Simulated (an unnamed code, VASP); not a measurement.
**One calculation of C, two programs**

The input INCAR:

```
  PREC = Accurate
  ENCUT = 520
  EDIFF = 1E-6
  ISMEAR = 0
  SIGMA = 0.05
  LREAL = False
  LASPH = True
  NELM = 80
  ALGO = Normal
  ISIF = 2
  LWAVE = False
  LCHARG = False
  GGA = CA
  NBANDS = 36
```

File KPOINTS:

```
regular mesh
0
Gamma
  12 12 2
```

POSCAR

```
C
1.0
    2.4340000000      0.0000000000      0.0000000000
   -1.2170000000      2.1079058328      0.0000000000
    0.0000000000      0.0000000000     12.0869000000
C
12
Direct
    0.0000000000      0.0000000000      0.1868599868
    0.0000000000      0.0000000000      0.6868599868
    0.0000000000      0.0000000000      0.3131400132
    0.0000000000      0.0000000000      0.8131400132
    0.3333333333      0.6666666667      0.5207718743
    0.6666666667      0.3333333333      0.0207718743
    0.3333333333      0.6666666667      0.9792281257
    0.6666666667      0.3333333333      0.4792281257
    0.3333333333      0.6666666667      0.6450609412
    0.6666666667      0.3333333333      0.1450609412
    0.3333333333      0.6666666667      0.8549390588
    0.6666666667      0.3333333333      0.3549390588
```

Input for the unnamed code:

```yaml
crystal:
  lattice:
    - [2.434, 0.0, 0.0]
    - [-1.217, 2.1079058328, 0.0]
    - [0.0, 0.0, 12.0869]
  atoms:
    - { symbol: C, position: [0.0, 0.0, 0.1868599868] }
    - { symbol: C, position: [0.0, 0.0, 0.6868599868] }
    - { symbol: C, position: [0.0, 0.0, 0.3131400132] }
    - { symbol: C, position: [0.0, 0.0, 0.8131400132] }
    - { symbol: C, position: [0.3333333333, 0.6666666667, 0.5207718743] }
    - { symbol: C, position: [0.6666666667, 0.3333333333, 0.0207718743] }
    - { symbol: C, position: [0.3333333333, 0.6666666667, 0.9792281257] }
    - { symbol: C, position: [0.6666666667, 0.3333333333, 0.4792281257] }
    - { symbol: C, position: [0.3333333333, 0.6666666667, 0.6450609412] }
    - { symbol: C, position: [0.6666666667, 0.3333333333, 0.1450609412] }
    - { symbol: C, position: [0.3333333333, 0.6666666667, 0.8549390588] }
    - { symbol: C, position: [0.6666666667, 0.3333333333, 0.3549390588] }
basis:
  ecutwfc: 520.0
kpoints:
  mp_grid: { grid: [12, 12, 2] }
hamiltonian:
  xc: lda
  pseudopotentials: { kind: paw, paw: { folder: soft_1 } }
scf:
  occupations: { method: gaussian, width: 0.05 }
output:
  forces: true
  stress: true
  eigenvalues: true
  write_density: true
  write_potential: true
  elf: true
  volumetric_format: npy
```

Alike in both runs: task single point; functional LDA; k mesh 12 × 12 × 2; occupations gaussian, width 0.05 eV; no spin polarisation.

|  | VASP | unnamed code |
| --- | --- | --- |
| version | VASP 6.6.1 | unnamed code |
| potentials or method | VASP PAW LDA potentials, release 64 (C), cutoff 520 eV | scalar-relativistic, plane waves, PAW |
| valence electrons in the cell | 48 | 48 |

|  | VASP | unnamed code | unnamed code less VASP |
| --- | --- | --- | --- |
| gap on the k mesh at the Fermi level (eV) | 4.72 | 4.73 | +0.009 |
| least direct gap on the mesh (eV) | 5.54 | 5.54 | -0.001 |
| rms of the force components (eV/Å) | 0.050 | 0.047 | -0.0027 |

LDA's correlation is that of Perdew and Zunger in VASP and of Perdew and Wang (1992) in the unnamed code. Atom by atom the forces differ by 0.003 eV/Å (rms over components).

Cost of the runs:

- unnamed code: 7.8 s of wall time on 2 threads of an Arm Neoverse N1, started by `dft run input.yaml --threads 2 --pin off --max-ram 4096MiB --backend cpu --events-out ev --progress --plain --runs-dir out`.

Each run was timed once on a shared host, so it is rough. A run may also have computed things that aren't shown. The unnamed code was a development build. These times show the scale of the cost.
